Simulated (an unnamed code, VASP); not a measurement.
Two plane-wave programs on Tl

```xyz
4
Lattice="2.9034 0.0000 0.0000 -1.4517 2.5144 0.0000 0.0000 0.0000 9.4834" Properties=species:S:1:pos:R:3 pbc="T T T"
Tl    0.0000    0.0000    0.0000
Tl    0.0000    0.0000    4.7417
Tl    0.0000    1.6763    2.3708
Tl    1.4517    0.8381    7.1125
```

Alike in both runs: task relaxation of cell and atoms; functional r2SCAN; k mesh 6 × 6 × 2; occupations gaussian, width 0.1 eV; no spin polarisation.

|  | VASP | unnamed code |
| --- | --- | --- |
| version | VASP 6.6.1 | unnamed code |
| potentials or method | VASP PAW PBE potentials, release 64 (Tl_d), cutoff 600 eV | scalar-relativistic, plane waves, PAW |
| valence electrons in the cell | 52 | 52 |

|  | VASP | unnamed code | unnamed code less VASP |
| --- | --- | --- | --- |
| gap on the k mesh at the Fermi level, each at its own relaxed structure (eV) | none | none | - |
| relaxed volume (Å³/atom) | 29.81 | 29.72 | -0.090 |
| relaxed cell length with the largest relative difference (Å) | 11.655 | 11.611 | -0.0435 |

VASP's potentials were made for PBE, not for r2SCAN. A gap of «none» marks a metal or a gap that the smearing closes.

The k mesh is coarse, so the values compare programs but aren't converged. Spin-orbit coupling is off throughout. Noted on VASP's run: the volume moved by over 15 %.

Run times:

|  | VASP | unnamed code |
| --- | --- | --- |
| wall time | not given | 32 s |
| run on | 1 core | 1 thread |
| processor | Intel Xeon Platinum 8259CL (Skylake/Cascade Lake) | virtual AMD Turin (Zen 5) |
| launch command | `mpirun -np 1 vasp_std > vasp.out` | `dft run input.yaml --threads 1 --pin off --max-ram 2560MiB --backend cpu --events-out ev --progress --plain --runs-dir out` |

Each run was timed once on a shared host, so it is rough. The unnamed code's time covers its whole relaxation, of 7 steps. The unnamed code was a development build.
